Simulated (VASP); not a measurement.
# Ta (P-42_1m) in VASP: a series of runs

The runs below take Ta through single point, relaxation of cell and atoms, with LDA.

All numbers are computed with VASP 6.6.1; they aren't measurements. Logs are shortened: lines on timing, memory, paths and dates and some standing lists are left out, and cuts for length are marked.

## (1) The cell of the first run

The typed cell holds 30 atoms: a = 10.028 Å, b = 10.028 Å, c = 5.256 Å, α = 90.00°, β = 90.00°, γ = 90.00°.

## (2) Single point, LDA

INCAR

```
SYSTEM = Ta
PREC = Accurate
ENCUT = 520
EDIFF = 1E-6
ISMEAR = 0
SIGMA = 0.2
LREAL = Auto
LASPH = .True.
NELM = 80
ALGO = Normal
ISIF = 2
LWAVE = .False.
LCHARG = .False.
GGA = CA
NBANDS = 186
LUSENCCL = .False.
```

KPOINTS

```
Automatic mesh
0
Gamma
  3 3 6
  0 0 0
```

POSCAR

```
Ta
1.0
   10.0277948989      0.0000000000      0.0000000000
    0.0000000000     10.0277948989      0.0000000000
    0.0000000000      0.0000000000      5.2557220892
Ta
30
Direct
    0.5000000000      0.0000000000      0.2500945906
    0.0000000000      0.5000000000      0.7499054094
    0.7612646301      0.0669309631      0.2501103125
    0.0669309631      0.2387353699      0.7498896875
    0.2387353699      0.9330690369      0.2501103125
    0.9330690369      0.7612646301      0.7498896875
    0.2612646301      0.4330690369      0.7498896875
    0.5669309631      0.2612646301      0.2501103125
    0.7387353699      0.5669309631      0.7498896875
    0.4330690369      0.7387353699      0.2501103125
    0.0351088230      0.1290884149      0.2498812061
    0.1290884149      0.9648911770      0.7501187939
    0.9648911770      0.8709115851      0.2498812061
    0.8709115851      0.0351088230      0.7501187939
    0.5351088230      0.3709115851      0.7501187939
    0.6290884149      0.5351088230      0.2498812061
    0.4648911770      0.6290884149      0.7501187939
    0.3709115851      0.4648911770      0.2498812061
    0.1050813278      0.3949186722      0.2498592642
    0.3949186722      0.8949186722      0.7501407358
    0.8949186722      0.6050813278      0.2498592642
    0.6050813278      0.1050813278      0.7501407358
    0.8185616845      0.3185616845      0.0008992295
    0.3185616845      0.1814383155     -0.0008992295
    0.1814383155      0.6814383155      0.0008992295
    0.6814383155      0.8185616845     -0.0008992295
    0.8185545222      0.3185545222      0.4990569848
    0.3185545222      0.1814454778      0.5009430152
    0.1814454778      0.6814454778      0.4990569848
    0.6814454778      0.8185545222      0.5009430152
```

Potentials or basis: VASP PAW LDA potentials, release 64 (Ta_pv).

The run is started by

```console
> cat potpaw_LDA.64/Ta_pv/POTCAR > POTCAR
> mpirun -np 1 vasp_std > vasp.out
```

OUTCAR:

```text
SYSTEM = Ta
   PREC = Accurate
   ENCUT = 520
   EDIFF = 1E-6
   ISMEAR = 0
   LREAL = Auto
   LASPH = .True.
   NELM = 80
   ISIF = 2
   GGA = CA

 ion  position               nearest neighbor table
   1  0.500  0.000  0.250-   3 2.70   5 2.70   8 2.70  10 2.70  28 2.89  30 2.89  24 2.89  26 2.89
                            20 3.02  22 3.02  20 3.02  22 3.02
   2  0.000  0.500  0.750-   4 2.70   6 2.70   7 2.70   9 2.70  27 2.89  29 2.89  23 2.89  25 2.89
                            19 3.02  21 3.02  19 3.02  21 3.02
   3  0.761  0.067  0.250-   1 2.70   8 2.76  11 2.82  13 2.83  14 2.87  14 2.87  27 2.90  23 2.90
                            30 2.93  26 2.93  22 3.08  22 3.08
   4  0.067  0.239  0.750-   2 2.70   7 2.76  12 2.82  14 2.83  11 2.87  11 2.87  28 2.90  24 2.90
                            27 2.93  23 2.93  19 3.08  19 3.08
   5  0.239  0.933  0.250-   1 2.70  10 2.76  13 2.82  11 2.83  12 2.87  12 2.87  29 2.90  25 2.90
                            28 2.93  24 2.93  20 3.08  20 3.08
   6  0.933  0.761  0.750-   2 2.70   9 2.76  14 2.82  12 2.83  13 2.87  13 2.87  30 2.90  26 2.90
                            29 2.93  25 2.93  21 3.08  21 3.08
   7  0.261  0.433  0.750-   2 2.70   4 2.76  15 2.82  17 2.83  18 2.87  18 2.87  28 2.90  24 2.90
                            29 2.93  25 2.93  19 3.08  19 3.08
   8  0.567  0.261  0.250-   1 2.70   3 2.76  16 2.82  18 2.83  15 2.87  15 2.87  27 2.90  23 2.90
                            28 2.93  24 2.93  22 3.08  22 3.08
   9  0.739  0.567  0.750-   2 2.70   6 2.76  17 2.82  15 2.83  16 2.87  16 2.87  30 2.90  26 2.90
[... 29 lines left out ...]
  24  0.319  0.181  0.999-  28 2.62  28 2.64   1 2.89   7 2.90   4 2.90   8 2.93   5 2.93  15 3.17
                            12 3.17  18 3.18  11 3.18  22 3.25  20 3.25  19 3.30
  25  0.181  0.681  0.001-  29 2.62  29 2.64   2 2.89   5 2.90  10 2.90   7 2.93   6 2.93  13 3.17
                            18 3.17  17 3.18  12 3.18  19 3.25  21 3.25  20 3.30
  26  0.681  0.819  0.999-  30 2.62  30 2.64   1 2.89   9 2.90   6 2.90  10 2.93   3 2.93  17 3.17
                            14 3.17  13 3.18  16 3.18  22 3.25  20 3.25  21 3.30
  27  0.819  0.319  0.499-  23 2.62  23 2.64   2 2.89   8 2.90   3 2.90   9 2.93   4 2.93  16 3.17
                            11 3.17  14 3.18  15 3.18  21 3.25  19 3.25  22 3.30
  28  0.319  0.181  0.501-  24 2.62  24 2.64   1 2.89   4 2.90   7 2.90   5 2.93   8 2.93  12 3.17
                            15 3.17  11 3.18  18 3.18  20 3.25  22 3.25  19 3.30
  29  0.181  0.681  0.499-  25 2.62  25 2.64   2 2.89  10 2.90   5 2.90   6 2.93   7 2.93  18 3.17
                            13 3.17  12 3.18  17 3.18  21 3.25  19 3.25  20 3.30
  30  0.681  0.819  0.501-  26 2.62  26 2.64   1 2.89   6 2.90   9 2.90   3 2.93  10 2.93  14 3.17
                            17 3.17  16 3.18  13 3.18  20 3.25  22 3.25  21 3.30

  LATTYP: Found a simple tetragonal cell.
 ALAT       =    10.0277948989
 C/A-ratio  =     0.5241154354

  Lattice vectors:

 A1 = (  10.0277948989,   0.0000000000,   0.0000000000)
 A2 = (   0.0000000000,  10.0277948989,   0.0000000000)
 A3 = (   0.0000000000,   0.0000000000,   5.2557220892)

Analysis of symmetry for initial positions (statically):
=====================================================================
[... 188 lines left out ...]
     AMIX     =   0.40;   BMIX     =  1.00
     AMIX_MAG =   1.60;   BMIX_MAG =  1.00
  volume/ion in A,a.u.               =      17.62       118.88
  Fermi-wavevector in a.u.,A,eV,Ry     =   1.399260  2.644218 26.639231  1.957928
  Thomas-Fermi vector in A             =   2.522337
   LORBIT       =      0    0 simple, 1 ext, 2 COOP (PROOUT), +10 PAW based schemes
   GGA     = CA    functional components
   LHFCALC =     F    Hartree Fock is set to
   AEXX    =    0.0000 exact exchange contribution
   IVDW    =     0    specifies the selected vdW correction
   LEPSILON=     F    determine dielectric tensor
   LRPA    =     F    only Hartree local field effects (RPA)
 non-spin polarized calculation
 Gauss-broadening in eV      SIGMA  =   0.20
  energy-cutoff  :      520.00
  volume of cell :      528.50
 maximum number of plane-waves:     14284
 NGX is ok and might be reduce to    80

 number of electron     329.9999960 magnetization

 Free energy of the ion-electron system (eV)
  ---------------------------------------------------
  ext. energy  EPLUGINS =         0.00000000
  ---------------------------------------------------
  free energy    TOTEN  =      -384.18826116 eV

  energy without entropy =     -383.65818238  energy(sigma->0) =     -383.92322177

 E-fermi :   5.6896     XC(G=0): -12.9033

 val. band max:        5.6634516451   @ k =   0.3333   0.3333   0.1667
 cond. band min:       5.6947030278   @ k =   0.3333   0.3333   0.0000
 fundamental gap:      0.0312513826
 Fermi energy:         5.6896059604

 k-point     1 :       0.0000    0.0000    0.0000
  band No.  band energies     occupation
      1     -28.8594      2.00000
      2     -28.8395      2.00000
      3     -28.8395      2.00000
      4     -28.7459      2.00000
      5     -28.5841      2.00000
      6     -28.5403      2.00000
[... 2149 lines left out ...]
    176       6.4077      0.00000
    177       6.4946      0.00000
 [bands above 177 left out]

------------------------ aborting loop because EDIFF is reached ----------------------------------------

  FORCE on cell =-STRESS in cart. coord.  units (eV):
  Direction    XX          YY          ZZ          XY          YZ          ZX
  --------------------------------------------------------------------------------------
  -------------------------------------------------------------------------------------
  Total        2.6527617      2.6527617      2.7932739      0.0000000     -0.0000000      0.0000000
  in kB        8.0420274      8.0420274      8.4679996      0.0000000     -0.0000000      0.0000000
  external PRESSURE =       8.1840181 kB  Pullay stress =       0.0000000 kB

 VOLUME and BASIS-vectors are now :
 -----------------------------------------------------------------------------
  energy-cutoff  :      520.00
  volume of cell :      528.50
      direct lattice vectors                 reciprocal lattice vectors
    10.027794899  0.000000000  0.000000000     0.099722821  0.000000000  0.000000000
     0.000000000 10.027794899  0.000000000     0.000000000  0.099722821  0.000000000
     0.000000000  0.000000000  5.255722089     0.000000000  0.000000000  0.190268812

 POSITION                                       TOTAL-FORCE (eV/Angst)
 -----------------------------------------------------------------------------------
      5.01390      0.00000      1.31443         0.000000      0.000000      0.000471
      0.00000      5.01390      3.94129         0.000000      0.000000     -0.000471
      7.63381      0.67117      1.31451         0.012954     -0.001396     -0.000245
      0.67117      2.39399      3.94121        -0.001396     -0.012954      0.000245
      2.39399      9.35662      1.31451        -0.012954      0.001396     -0.000245
      9.35662      7.63381      3.94121         0.001396      0.012954      0.000245
[... 22 lines left out ...]
      1.81950      6.83340      2.62290         0.003669      0.003669     -0.001238
      6.83340      8.20830      2.63282         0.003669     -0.003669      0.001238
 -----------------------------------------------------------------------------------
    total drift:                               -0.000000     -0.000000      0.000000

  FREE ENERGIE OF THE ION-ELECTRON SYSTEM (eV)
  ---------------------------------------------------
  free  energy   TOTEN  =      -384.1882611573 eV

  energy  without entropy=     -383.6581823819  energy(sigma->0) =     -383.92322177
```

OSZICAR:

```text
N       E                     dE             d eps       ncg     rms          rms(c)
DAV:   1     0.378807134617E+04    0.37881E+04   -0.18261E+05  4504   0.187E+03
DAV:   2    -0.132024311562E+03   -0.39201E+04   -0.38432E+04  4568   0.576E+02
DAV:   3    -0.384879742134E+03   -0.25286E+03   -0.23730E+03  5588   0.116E+02
DAV:   4    -0.399334744548E+03   -0.14455E+02   -0.13687E+02  5456   0.207E+01
DAV:   5    -0.399939012463E+03   -0.60427E+00   -0.59451E+00  5664   0.378E+00    0.781E+01
DAV:   6    -0.388337634068E+03    0.11601E+02   -0.22986E+01  5536   0.161E+01    0.386E+01
DAV:   7    -0.387290121610E+03    0.10475E+01   -0.38994E+01  5576   0.201E+01    0.857E+00
DAV:   8    -0.384154039578E+03    0.31361E+01   -0.15531E+01  5558   0.112E+01    0.164E+00
DAV:   9    -0.384215151542E+03   -0.61112E-01   -0.10994E+00  5496   0.271E+00    0.150E+00
DAV:  10    -0.384190116462E+03    0.25035E-01   -0.11228E-01  5328   0.119E+00    0.607E-01
DAV:  11    -0.384188792841E+03    0.13236E-02   -0.12953E-02  5576   0.355E-01    0.321E-01
DAV:  12    -0.384188493562E+03    0.29928E-03   -0.56817E-03  5592   0.282E-01    0.227E-01
DAV:  13    -0.384188289334E+03    0.20423E-03   -0.12739E-03  5552   0.140E-01    0.112E-01
DAV:  14    -0.384188265968E+03    0.23366E-04   -0.23097E-04  5648   0.443E-02    0.376E-02
DAV:  15    -0.384188261656E+03    0.43120E-05   -0.45643E-05  5760   0.237E-02    0.147E-02
DAV:  16    -0.384188261157E+03    0.49890E-06   -0.81365E-06  5248   0.985E-03
   1 F= -.38418826E+03 E0= -.38392322E+03  d E =-.530079E+00
```

stdout:

```text
Offloading initialized ...    1 GPUs detected
 POSCAR found type information on POSCAR Ta
 POSCAR found :  1 types and      30 ions
 scaLAPACK will be used selectively (only on CPU)
 LDA part: xc-table for (Slater(with rela. corr.)+CA(PZ))
 , standard interpolation
 POSCAR, INCAR and KPOINTS ok, starting setup
 FFT: planning ... GRIDC
 FFT: planning ... GRID_SOFT
 FFT: planning ... GRID
 WAVECAR not read
 entering main loop
```

Wall time 7.6 min (1 × NVIDIA H100 80GB with 1 thread of AMD EPYC 7R13 (Zen 3), shared host); peak memory 1.9 GiB.

What came out:

| Property | Result |
| --- | --- |
| Free energy | -384.1883 eV |
| Pressure | 0.8 GPa |
| Largest force | 0.016 eV/Å |
| Band gap on the k mesh | zero (bands 165 and 166 overlap by 0.17 eV) |

Forces on the atoms (eV/Å):
```
Ta   0.000  0.000  0.000
Ta   0.000  0.000  0.000
Ta   0.013 -0.001  0.000
Ta  -0.001 -0.013  0.000
Ta  -0.013  0.001  0.000
Ta   0.001  0.013  0.000
Ta   0.013  0.001  0.000
Ta  -0.001  0.013  0.000
Ta  -0.013 -0.001  0.000
Ta   0.001 -0.013  0.000
Ta   0.006  0.014  0.001
Ta   0.014 -0.006 -0.001
Ta  -0.006 -0.014  0.001
Ta  -0.014  0.006 -0.001
Ta   0.006 -0.014 -0.001
Ta   0.014  0.006  0.001
Ta  -0.006  0.014 -0.001
Ta  -0.014 -0.006  0.001
Ta  -0.005  0.005  0.000
Ta   0.005  0.005  0.000
Ta   0.005 -0.005  0.000
Ta  -0.005 -0.005  0.000
Ta  -0.004 -0.004  0.002
Ta  -0.004  0.004 -0.002
Ta   0.004  0.004  0.002
Ta   0.004 -0.004 -0.002
Ta  -0.004 -0.004 -0.001
Ta  -0.004  0.004  0.001
Ta   0.004  0.004 -0.001
Ta   0.004 -0.004  0.001
```

Caveat: spin-orbit coupling is left out, which moves the levels of the heavy elements.

## (3) Relaxation of cell and atoms, LDA

This run uses another cell than the first one, of 18.41 Å³/atom.

INCAR

```
PREC = Accurate
ENCUT = 600
EDIFF = 1E-6
ISMEAR = 0
SIGMA = 0.2
LREAL = Auto
LASPH = True
NELM = 100
ALGO = Normal
ISIF = 3
LWAVE = False
LCHARG = False
GGA = CA
IBRION = 2
NSW = 80
EDIFFG = -0.01
LUSENCCL = False
```

KPOINTS

```
Automatic mesh
0
Gamma
  3 3 6
```

POSCAR

```
Ta
1.0
   10.2010000000      0.0000000000      0.0000000000
    0.0000000000     10.2010000000      0.0000000000
    0.0000000000      0.0000000000      5.3075000000
Ta
30
Direct
    0.5000000000      0.0000000000      0.2470000000
    0.0000000000      0.5000000000      0.7530000000
    0.7611000000      0.0674000000      0.2463000000
    0.0674000000      0.2389000000      0.7537000000
    0.2389000000      0.9326000000      0.2463000000
    0.9326000000      0.7611000000      0.7537000000
    0.2611000000      0.4326000000      0.7537000000
    0.5674000000      0.2611000000      0.2463000000
    0.7389000000      0.5674000000      0.7537000000
    0.4326000000      0.7389000000      0.2463000000
    0.0343000000      0.1286000000      0.2415000000
    0.1286000000      0.9657000000      0.7585000000
    0.9657000000      0.8714000000      0.2415000000
    0.8714000000      0.0343000000      0.7585000000
    0.5343000000      0.3714000000      0.7585000000
    0.6286000000      0.5343000000      0.2415000000
    0.4657000000      0.6286000000      0.7585000000
    0.3714000000      0.4657000000      0.2415000000
    0.1043000000      0.3957000000      0.2450000000
    0.3957000000      0.8957000000      0.7550000000
    0.8957000000      0.6043000000      0.2450000000
    0.6043000000      0.1043000000      0.7550000000
    0.8186250000      0.3186250000      0.0000000000
    0.3186250000      0.1813750000      0.0000000000
    0.1813750000      0.6813750000      0.0000000000
    0.6813750000      0.8186250000      0.0000000000
    0.8186250000      0.3186250000      0.5000000000
    0.3186250000      0.1813750000      0.5000000000
    0.1813750000      0.6813750000      0.5000000000
    0.6813750000      0.8186250000      0.5000000000
```

Potentials or basis: VASP PAW LDA potentials, release 64 (Ta_pv).

The run is started by

```console
> cat potpaw_LDA.64/Ta_pv/POTCAR > POTCAR
> mpirun -np 1 vasp_std > vasp.out
```

Wall time 61 min (1 × NVIDIA H100 80GB with 1 thread of AMD EPYC 7R13 (Zen 3), shared host); peak memory 2.1 GiB.

It converged, with:

| Quantity | Value |
| --- | --- |
| Free energy | -384.2018 eV |
| Relaxed volume | 17.69 Å³/atom |
| Relaxed cell | a = 10.039 Å, b = 10.039 Å, c = 5.265 Å, α = 90.00°, β = 90.00°, γ = 90.00° |
| Space group after relaxing (to 0.1 Å) | P4_2/mnm (No. 136) |
| Energy gained by relaxing | 23.6 meV/atom |
| Ionic steps | 16 |
| Pressure after relaxing | -0.1 GPa |
| Largest force after relaxing | 0.009 eV/Å |
| Band gap on the k mesh | zero (bands 165 and 166 overlap by 0.17 eV) |

Forces on the atoms (eV/Å):
```
Ta   0.000  0.000 -0.006
Ta   0.000  0.000  0.006
Ta   0.005 -0.001 -0.004
Ta  -0.001 -0.005  0.004
Ta  -0.005  0.001 -0.004
Ta   0.001  0.005  0.004
Ta   0.005  0.001  0.004
Ta  -0.001  0.005 -0.004
Ta  -0.005 -0.001  0.004
Ta   0.001 -0.005 -0.004
Ta  -0.003 -0.003  0.003
Ta  -0.003  0.003 -0.003
Ta   0.003  0.003  0.003
Ta   0.003 -0.003 -0.003
Ta  -0.003  0.003 -0.003
Ta  -0.003 -0.003  0.003
Ta   0.003 -0.003 -0.003
Ta   0.003  0.003  0.003
Ta  -0.001  0.001  0.009
Ta   0.001  0.001 -0.009
Ta   0.001 -0.001  0.009
Ta  -0.001 -0.001 -0.009
Ta   0.001  0.001  0.002
Ta   0.001 -0.001 -0.002
Ta  -0.001 -0.001  0.002
Ta  -0.001  0.001 -0.002
Ta   0.001  0.001 -0.003
Ta   0.001 -0.001  0.003
Ta  -0.001 -0.001 -0.003
Ta  -0.001  0.001  0.003
```

The path:
| step | energy change (eV) | largest force (eV/Å) | pressure (GPa) | volume (Å³) |
| --- | --- | --- | --- | --- |
| 1 | 0.0000 | 0.5054 | -7.84 | 552.30 |
| 2 | 2.6376 | 0.4171 | 24.19 | 483.35 |
| 3 | -0.5905 | 0.4671 | 0.13 | 530.75 |
| 4 | -0.5913 | 0.4649 | 0.42 | 530.02 |
| 5 | -0.6984 | 0.1301 | 0.21 | 530.10 |
| 6 | -0.7042 | 0.0970 | 0.18 | 530.12 |
| 7 | -0.7061 | 0.0576 | -0.39 | 531.53 |
| 8 | -0.7067 | 0.0363 | -0.21 | 531.07 |
| 9 | -0.7075 | 0.0668 | 0.15 | 530.15 |
| 10 | -0.7077 | 0.0513 | 0.06 | 530.43 |
| 11 | -0.7084 | 0.0205 | 0.00 | 530.52 |
| 12 | -0.7085 | 0.0211 | -0.01 | 530.54 |
| 13 | -0.7087 | 0.0129 | 0.01 | 530.49 |
| 14 | -0.7088 | 0.0114 | 0.03 | 530.43 |
| 15 | -0.7089 | 0.0090 | -0.07 | 530.69 |
| 16 | -0.7089 | 0.0093 | -0.06 | 530.66 |

Final structure:
```xyz
30
Lattice="10.0392 0.0000 0.0000 0.0000 10.0392 0.0000 0.0000 0.0000 5.2652" Properties=species:S:1:pos:R:3 pbc="T T T"
Ta    5.0196    0.0000    1.3271
Ta    0.0000    5.0196    3.9381
Ta    7.6430    0.6716    1.3248
Ta    0.6716    2.3962    3.9404
Ta    2.3962    9.3677    1.3248
Ta    9.3677    7.6430    3.9404
Ta    2.6234    4.3481    3.9404
Ta    5.6912    2.6234    1.3248
Ta    7.4158    5.6912    3.9404
Ta    4.3481    7.4158    1.3248
Ta    0.3527    1.2968    1.3084
Ta    1.2968    9.6865    3.9568
Ta    9.6865    8.7424    1.3084
Ta    8.7424    0.3527    3.9568
Ta    5.3723    3.7228    3.9568
Ta    6.3164    5.3723    1.3084
Ta    4.6669    6.3164    3.9568
Ta    3.7228    4.6669    1.3084
Ta    1.0545    3.9651    1.3028
Ta    3.9651    8.9847    3.9624
Ta    8.9847    6.0741    1.3028
Ta    6.0741    1.0545    3.9624
Ta    8.2171    3.1975    0.0027
Ta    3.1975    1.8221    5.2625
Ta    1.8221    6.8417    0.0027
Ta    6.8417    8.2171    5.2625
Ta    8.2170    3.1974    2.6259
Ta    3.1974    1.8222    2.6393
Ta    1.8222    6.8418    2.6259
Ta    6.8418    8.2170    2.6393
```

Levels at points of the mesh, in eV from the Fermi level:
```csv
k point,band 163,band 164,band 165,band 166,band 167,band 168
"(0.00, 0.00, 0.00)",0.04,0.05,0.05,0.07,0.09,0.17
"(0.00, 0.00, 0.50)",-0.17,-0.17,0.05,0.07,0.09,0.13
```

Caveat: spin-orbit coupling is left out, which moves the levels of the heavy elements. LDA usually gives volumes a few per cent too small.

The gap in the log of VASP goes by the Fermi energy; the results here count the filled bands.